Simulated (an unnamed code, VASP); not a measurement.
## One calculation of TaN, two programs

The input INCAR:

```
SYSTEM = TaN
  PREC = Accurate
  ENCUT = 700
  EDIFF = 1E-6
  ISMEAR = 0
  SIGMA = 0.15
  LREAL = .False.
  LASPH = .True.
  NELM = 120
  ALGO = Normal
  ISIF = 2
  LWAVE = .False.
  LCHARG = .False.
  GGA = PS
  NBANDS = 26
  GGA_COMPAT = .False.
```

KPOINTS

```
regular mesh
0
Gamma
  18 18 8
  0 0 0
```

Contents of POSCAR:

```
TaN
1.0
    3.2421898098      0.0000000000      0.0000000000
   -1.6210949049      2.8078187391      0.0000000000
    0.0000000000      0.0000000000      6.2846287142
Ta N
2 2
Direct
    0.3333333333      0.6666666667      0.0301041378
    0.6666666667      0.3333333333      0.5301041378
    0.3333333333      0.6666666667      0.3548958622
    0.6666666667      0.3333333333      0.8548958622
```

Input for the unnamed code:

```yaml
crystal:
  lattice:
    - [3.2421898098, 0.0, 0.0]
    - [-1.6210949049, 2.8078187391, 0.0]
    - [0.0, 0.0, 6.2846287142]
  atoms:
    - { symbol: Ta, position: [0.3333333333, 0.6666666667, 0.0301041378] }
    - { symbol: Ta, position: [0.6666666667, 0.3333333333, 0.5301041378] }
    - { symbol: "N", position: [0.3333333333, 0.6666666667, 0.3548958622] }
    - { symbol: "N", position: [0.6666666667, 0.3333333333, 0.8548958622] }
basis:
  ecutwfc: 520.0
kpoints:
  mp_grid: { grid: [18, 18, 8] }
hamiltonian:
  xc: pbesol
  pseudopotentials: { kind: paw, paw: { folder: soft_1 } }
scf:
  occupations: { method: gaussian, width: 0.15 }
output:
  forces: true
  stress: true
  eigenvalues: true
```

Alike in both runs: task single point; functional PBEsol; k mesh 18 × 18 × 8; occupations gaussian, width 0.15 eV; no spin polarisation.

|  | VASP | unnamed code |
| --- | --- | --- |
| version | VASP 6.6.1 | unnamed code |
| potentials or method | VASP PAW PBE potentials, release 64 (Ta_sv_GW, N) | scalar-relativistic, plane waves, PAW |
| plane-wave cutoff (eV) | 700 | 520 |
| valence electrons in the cell | 36 | 36 |

```csv
,VASP,unnamed code,unnamed code less VASP
gap on the k mesh at the Fermi level (eV),none,none,-
pressure (GPa),-24.6,-24.5,+0.08
"traceless stress, the component that is largest in VASP (GPa)",-5.52,-5.63,-0.104
rms of the force components (eV/Å),0.050,0.054,+0.0035
```

VASP's potentials were made for PBE, not for PBEsol, and the unnamed code warns of the same on its side. Atom by atom the forces differ by 0.003 eV/Å (rms over components). A gap of «none» marks a metal or a gap that the smearing closes.

Neither program's run includes spin-orbit coupling.

Run times:

|  | unnamed code | VASP |
| --- | --- | --- |
| wall time | 23 s | not given |
| run on | 2 threads | 1 core |
| processor | Arm Neoverse N1 | Intel Xeon Platinum 8488C (Sapphire Rapids) |
| launch command | `dft run input.yaml --threads 2 --pin off --max-ram 4096MiB --backend cpu --events-out ev --progress --plain --runs-dir out` | `mpirun -np 1 vasp_std > vasp.out` |

Each time is that of a single run on a shared host, so it is rough. A time includes anything else that the run computed. The unnamed code was a development build.
